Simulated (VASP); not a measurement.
Here is a VASP 6.6.1 calculation.

INCAR

```
SYSTEM = Au
PREC     = Accurate       ! precision mode
ENCUT    = 500            ! plane-wave cutoff, eV
EDIFF    = 1E-6           ! SCF threshold, eV
ISMEAR   = -1             ! smearing method
SIGMA    = 0.15           ! smearing width, eV
LREAL    = .False.        ! projectors in reciprocal space
LASPH    = .True.         ! aspherical terms in the spheres
NELM     = 120            ! most SCF steps
ALGO     = Normal         ! electronic algorithm
ISIF     = 2              ! what is computed and relaxed
LWAVE    = .False.        ! write WAVECAR
LCHARG   = .False.        ! write CHGCAR
GGA      = PE             ! functional
NBANDS   = 12             ! bands
GGA_COMPAT= .False.
```

KPOINTS

```
regular mesh
0
Gamma
  20 20 20
  0 0 0
```

File POSCAR:

```
Au
1.0
    0.0000000000      2.0651995008      2.0651995008
    2.0651995008      0.0000000000      2.0651995008
    2.0651995008      2.0651995008      0.0000000000
Au
1
Direct
    0.0000000000      0.0000000000      0.0000000000
```

Potentials or basis: VASP PAW PBE potentials, release 64 (Au).

Run with:

```sh
$ cat potpaw_PBE.64/Au/POTCAR > POTCAR
$ mpirun -np 1 vasp_std > vasp.out
```

(1) Estimate the band gap on the k mesh.

(2) Estimate the pressure.

Results:

(1) zero (an odd number of electrons rules out a gap without spin polarisation).

(2) 2.7 GPa.

Caveat: spin-orbit coupling is left out, which moves the levels of the heavy elements.

The PBE single point behind this took 32 s of wall time on one MPI rank of Intel Xeon 8481C. The host was shared with other jobs, which can slow a run.
